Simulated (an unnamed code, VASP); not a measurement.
**Ta3AsAu2O13: VASP beside the unnamed code**

```
CELL_PARAMETERS angstrom
6.71528 0.00000 0.00000
-3.35764 5.81560 0.00000
0.00000 0.00000 8.16978
ATOMIC_POSITIONS crystal
Ta 0.50000 0.00000 0.00000
Ta 0.00000 0.50000 0.00000
Ta 0.50000 0.50000 0.00000
As 0.00000 0.00000 0.00000
Au 0.33333 0.66667 0.50000
Au 0.66667 0.33333 0.50000
O 0.15872 0.84128 0.50000
O 0.15872 0.31744 0.50000
O 0.68256 0.84128 0.50000
O 0.84128 0.15872 0.50000
O 0.84128 0.68256 0.50000
O 0.31744 0.15872 0.50000
O 0.33333 0.66667 0.25639
O 0.33333 0.66667 0.74361
O 0.66667 0.33333 0.74361
O 0.66667 0.33333 0.25639
O 0.33333 0.66667 0.00000
O 0.66667 0.33333 0.00000
O 0.00000 0.00000 0.50000
```

Alike in both runs: functional PBE; k mesh 2 × 2 × 2; occupations gaussian, width 0.15 eV; no spin polarisation.

The unnamed code relaxed the structure, and its values are those at the end. VASP's run is a single point on that final structure, the one shown.

|  | VASP | unnamed code |
| --- | --- | --- |
| version | VASP 6.6.1 | unnamed code |
| potentials or method | VASP PAW PBE potentials, release 64 (Ta_pv, As, Au, O) | scalar-relativistic, plane waves, PAW |
| plane-wave cutoff (eV) | 520 | 420 |
| valence electrons in the cell | 138 | 170 |

|  | VASP | unnamed code | unnamed code less VASP |
| --- | --- | --- | --- |
| gap on the k mesh at the Fermi level (eV) | none | none | - |
| pressure (GPa) | 0.4 | 0.3 | -0.18 |
| rms of the force components (eV/Å) | 0.019 | 0.009 | -0.0100 |

A gap of «none» marks a metal or a gap that the smearing closes. The functional is the same, so the differences come from potentials, cutoffs and numerics. VASP's potentials hold 138 valence electrons a cell and the unnamed code's 170, so a difference there can come from the potentials and not from the codes.

The k mesh is coarse, so the values compare programs but aren't converged. Spin-orbit coupling is off throughout.

Run times:

- unnamed code: 81 s of wall time on 1 thread of an Intel Xeon Platinum 8488C (Sapphire Rapids), started by `dft run input.yaml --threads 1 --pin off --max-ram 2816MiB --backend cpu --events-out ev --progress --plain --runs-dir out`.

Each run was timed once on a host shared with other jobs, which can slow it. The unnamed code's time covers its whole relaxation, of 9 steps. The unnamed code was a development build. These times show the scale of the cost.
